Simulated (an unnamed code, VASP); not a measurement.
**Zr in VASP and in the unnamed code**

INCAR

```
PREC = Accurate
ENCUT = 520
EDIFF = 1E-6
ISMEAR = 0
SIGMA = 0.15
LREAL = F
LASPH = T
NELM = 60
ALGO = Fast
ISIF = 2
LWAVE = F
LCHARG = F
GGA = PE
NBANDS = 19
```

The input KPOINTS:

```
Automatic mesh
0
Gamma
  18 18 10
```

Contents of POSCAR:

```
Zr
1.0
    3.2319982225      0.0000000000      0.0727199600
   -1.6159991112      2.7989925657     -0.0363599800
    0.1158075000      0.0000000000      5.1470000000
Zr
2
Direct
    0.3333333333      0.6666666667      0.2500000000
    0.6666666667      0.3333333333      0.7500000000
```

Input for the unnamed code:

```yaml
crystal:
  lattice:
    - [3.2319982225, 0.0, 0.07271996]
    - [-1.6159991112, 2.7989925657, -0.03635998]
    - [0.1158075, 0.0, 5.147]
  atoms:
    - { symbol: Zr, position: [0.3333333333, 0.6666666667, 0.25] }
    - { symbol: Zr, position: [0.6666666667, 0.3333333333, 0.75] }
basis:
  ecutwfc: 420
kpoints:
  mp_grid: { grid: [18, 18, 10] }
hamiltonian:
  xc: pbe
scf:
  occupations: { method: gaussian, width: 0.15 }
output:
  forces: true
  stress: true
  eigenvalues: true
```

Change from the starting cell: strain +0.0450 x Voigt [0, 0, 0, 0, 1, 0], atoms carried along.

Alike in both runs: task single point; functional PBE; k mesh 18 × 18 × 10; occupations gaussian, width 0.15 eV; no spin polarisation.

|  | VASP | unnamed code |
| --- | --- | --- |
| version | VASP 6.6.1 | unnamed code |
| potentials or method | VASP PAW PBE potentials, release 64 (Zr_sv) | scalar-relativistic, plane waves, PAW |
| plane-wave cutoff (eV) | 520 | 420 |
| valence electrons in the cell | 24 | 24 |

|  | VASP | unnamed code | unnamed code less VASP |
| --- | --- | --- | --- |
| gap on the k mesh at the Fermi level (eV) | none | none | - |
| pressure (GPa) | 0.5 | 0.5 | -0.02 |
| traceless stress, the component that is largest in VASP (GPa) | -1.16 | -1.16 | +0.007 |
| rms of the force components (eV/Å) | 0.004 | 0.004 | -0.0001 |

Atom by atom the forces differ by 0.000 eV/Å (rms over components). A gap of «none» marks a metal or a gap that the smearing closes.

How long it took:

|  | VASP | unnamed code |
| --- | --- | --- |
| wall time | not given | 28 s |
| run on | 1 core | 1 thread |
| processor | virtual AMD Turin | Arm Neoverse V1 |
| launch command | `mpirun -np 1 vasp_std > vasp.out` | `dft run input.yaml --threads 1 --pin off --max-ram 2560MiB --backend cpu --events-out ev --progress --plain --runs-dir out` |

Each time is that of a single run on a host shared with other jobs, which can slow it. A time includes anything else that the run computed. The unnamed code was a development build.
